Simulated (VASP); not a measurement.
Wanted: the native input for a VASP 6.6.1 run.

* Task: single point
* Functional: PBE
* Potentials or basis: VASP PAW PBE potentials, release 64 (W_sv)
* Cutoff: 500 eV
* k mesh: 18 × 18 × 18
* Occupations: gaussian, width 0.3 eV
* Spin: no spin polarisation
* Dipole correction: no
* Further INCAR settings: ALGO = Normal; EDIFF = 1e-06; NBANDS = 13

The structure of W lies in POSCAR:

```
W
1.0
   -1.6077443745      1.6077443745      1.6077443745
    1.6077443745     -1.6077443745      1.6077443745
    1.6077443745      1.6077443745     -1.6077443745
W
1
Direct
    0.0000000000      0.0000000000      0.0000000000
```

The input as run:

INCAR

```
SYSTEM = W
  PREC = Accurate
  ENCUT = 500
  EDIFF = 1E-6
  ISMEAR = 0
  SIGMA = 0.3
  LREAL = .False.
  LASPH = .True.
  NELM = 120
  ALGO = Normal
  ISIF = 2
  LWAVE = .False.
  LCHARG = .False.
  GGA = PE
  NBANDS = 13
  GGA_COMPAT = .False.
```

KPOINTS

```
regular mesh
0
Gamma
  18 18 18
  0 0 0
```

Potentials or basis: VASP PAW PBE potentials, release 64 (W_sv).

Command:

```bash
$ cat potpaw_PBE.64/W_sv/POTCAR > POTCAR
$ mpirun -np 1 vasp_std > vasp.out
```

It gave:

```yaml
Pressure: -8.0 GPa
Band_gap_on_the_k_mesh: zero (bands 7 and 8 overlap by 5.98 eV)
```

Caveat: the cell stands under tension; so wide a smearing shifts energies and pressures; spin-orbit coupling is left out, which moves the levels of the heavy elements.

It took 18 s on 1 thread of Intel(R) Xeon(R) Processor (Emerald Rapids) (shared host), peak memory 0.16 GiB.
